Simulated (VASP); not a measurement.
Wanted: the native input for a VASP 6.6.1 run.

```
Task                   : relaxation of cell and atoms
Functional             : PBEsol
Potentials or basis    : VASP PAW PBE potentials, release 64 (I)
Cutoff                 : 500 eV
k mesh                 : 6 × 6 × 6
Occupations            : fermi-dirac, width 0.02 eV
Spin                   : no spin polarisation
Dipole correction      : no
Further INCAR settings : ALGO = Normal; EDIFF = 1e-07; IBRION = 2; EDIFFG = -0.03; NSW = 80; ISIF = 3
```

The structure of I lies in POSCAR:

```
I
1.0
    0.0000000000      3.4950000000      3.4950000000
    3.4950000000      0.0000000000      3.4950000000
    3.4950000000      3.4950000000      0.0000000000
I
2
Direct
    0.0000000000      0.0000000000      0.0000000000
    0.2500000000      0.2500000000      0.2500000000
```

One way to write it, as run:

INCAR

```
PREC = Accurate
ENCUT = 500
EDIFF = 1E-7
ISMEAR = -1
SIGMA = 0.02
LREAL = False
LASPH = True
NELM = 120
ALGO = Normal
ISIF = 3
LWAVE = False
LCHARG = False
GGA = PS
IBRION = 2
NSW = 80
EDIFFG = -0.03
GGA_COMPAT = False
NELMIN = 4
```

KPOINTS

```
Automatic mesh
0
Gamma
  6 6 6
```

Potentials or basis: VASP PAW PBE potentials, release 64 (I).

The run is started by

```console
$ cat potpaw_PBE.64/I/POTCAR > POTCAR
$ mpirun -np 1 vasp_std > vasp.out
```

It gave:

The relaxed volume is 55.81 Å³/atom. The relaxed cell is a = 5.404 Å, b = 5.404 Å, c = 5.404 Å, α = 60.00°, β = 60.00°, γ = 60.00° and the space group after relaxing (to 0.1 Å) is Fd-3m (No. 227). The energy gained by relaxing is 233.6 meV/atom. The ionic steps are 2. The pressure after relaxing is 0.1 GPa. The band gap on the k mesh is zero (bands 7 and 8 overlap by 1.40 eV).

Caveat: the volume moved by over 15 % at a fixed basis, so the end points are rough; the PAW data sets were made with another functional, which shifts forces and pressure a little; spin-orbit coupling is left out, which moves the levels of the heavy elements.

It took 21 s on 1 thread of Intel(R) Xeon(R) Processor (Emerald Rapids), on a shared host, peak memory 0.21 GiB.
